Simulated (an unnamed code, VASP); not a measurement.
**CaF2 in VASP and in the unnamed code**

```xyz
3
Lattice="2.6433 -2.6507 0.0000 2.6433 2.6507 0.0000 0.0000 0.0000 3.0200" Properties=species:S:1:pos:R:3 pbc="T T T"
Ca    0.0000    0.0000    1.5100
F     1.3216    1.3254    0.0000
F     1.3216   -1.3254    0.0000
```

Alike in both runs: functional PBE; k mesh 4 × 4 × 3; occupations gaussian, width 0.15 eV; no spin polarisation.

The unnamed code relaxed the structure, and its values are those at the end. VASP's run is a single point on that final structure, the one shown.

```csv
,VASP,unnamed code
version,VASP 6.6.1,unnamed code
potentials or method,"VASP PAW PBE potentials, release 64 (Ca_sv, F), cutoff 600 eV","scalar-relativistic, plane waves, PAW"
valence electrons in the cell,24,24
```

VASP gave:

| Item | Value |
| --- | --- |
| gap on the k mesh at the Fermi level (eV) | 5.16 |
| least direct gap on the mesh (eV) | 5.73 |
| pressure (GPa) | 0.3 |

Which values does the unnamed code return?

gap on the k mesh at the Fermi level (eV): 5.17; least direct gap on the mesh (eV): 5.74; pressure (GPa): 0.2.

The functional is the same, so the differences come from potentials, cutoffs and numerics.

The k mesh is coarse, so the values compare programs but aren't converged.

How long it took:

|  | VASP | unnamed code |
| --- | --- | --- |
| wall time | not given | 13 s |
| run on | 1 core | 1 thread |
| processor | Intel Xeon Platinum 8375C (Ice Lake) | Intel Xeon at 2.7 GHz |
| launch command | `mpirun -np 1 vasp_std > vasp.out` | `dft run input.yaml --threads 1 --pin off --max-ram 2560MiB --backend cpu --events-out ev --progress --plain --runs-dir out` |

Each run was timed once on a shared host, so it is rough. The unnamed code's time covers its whole relaxation, of 14 steps. The unnamed code was a development build. These times show the scale of the cost.
